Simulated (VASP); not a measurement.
Here is a VASP 6.6.1 calculation.

File INCAR:

```
SYSTEM = Li
ALGO = Normal
EDIFF = 1E-6
ENCUT = 520
GGA = PE
ISIF = 2
ISMEAR = -1
LASPH = .True.
LCHARG = .True.
LELF = .True.
LREAL = Auto
LVHAR = .True.
LWAVE = .False.
NBANDS = 38
NELM = 100
PREC = Accurate
SIGMA = 0.11
```

The input KPOINTS:

```
k-points
0
Gamma
  3 3 3
  0 0 0
```

The input POSCAR:

```
Li
1.0
    6.9800000000      0.0000000000      0.0000000000
    0.0000000000      6.9800000000      0.0000000000
    0.0000000000      0.0000000000      6.9800000000
Li
16
Direct
   -0.0013610315     -0.0382091691     -0.0136819484
    0.5192263610     -0.0607163324      0.0059169054
   -0.0414326648      0.4892120344      0.0020630372
    0.0314613181      0.0213753582      0.6018767908
    0.1956160458      0.1428223496      0.2784957020
    0.4731088825      0.4378223496      0.0748853868
    0.4450859599     -0.0092836676      0.5748997135
    0.7945272206      0.1738395415      0.2400573066
    0.0295988539      0.6059598854      0.4898280802
    0.3388252149      0.6934240688      0.2698997135
    0.2976361032      0.1907449857      0.8411031519
    0.5055014327      0.4640544413      0.5536962751
    0.7741260745      0.7297851003      0.2555300860
    0.7002722063      0.2021633238      0.7594985673
    0.2421776504      0.6355444126      0.7992550143
    0.7375214900      0.7459885387      0.7286676218
```

Potentials or basis: VASP PAW PBE potentials, release 64 (Li_sv).

Launch:

```sh
$ cat potpaw_PBE.64/Li_sv/POTCAR > POTCAR
$ mpirun -np 1 vasp_std > vasp.out
```

Problem. Predict the band gap on the k mesh.

Solution. Zero (bands 24 and 25 overlap by 0.39 eV).

Problem. What does it give for the largest force?

Solution. 0.770 eV/Å.

Forces in eV/Å, atoms in the order of the input:
```
Li   0.106 -0.405  0.036
Li   0.000 -0.127  0.126
Li  -0.010 -0.331  0.021
Li  -0.226 -0.163 -0.171
Li   0.377  0.383 -0.128
Li   0.500 -0.315 -0.150
Li   0.152 -0.490 -0.574
Li  -0.456  0.215  0.355
Li   0.050 -0.540 -0.034
Li  -0.454  0.558  0.123
Li  -0.464  0.498  0.050
Li  -0.007 -0.189 -0.288
Li  -0.285  0.221  0.115
Li   0.536  0.296  0.248
Li   0.287  0.483  0.093
Li  -0.106 -0.096  0.178
```

Caveat: the atoms stand as in a frame of molecular dynamics.

Run time: the PBE single point behind this (16 atoms in its input) needed 2 min of wall time on one MPI rank of AMD EPYC 9R45 (Zen 5). The host was shared with other jobs, which can slow a run.
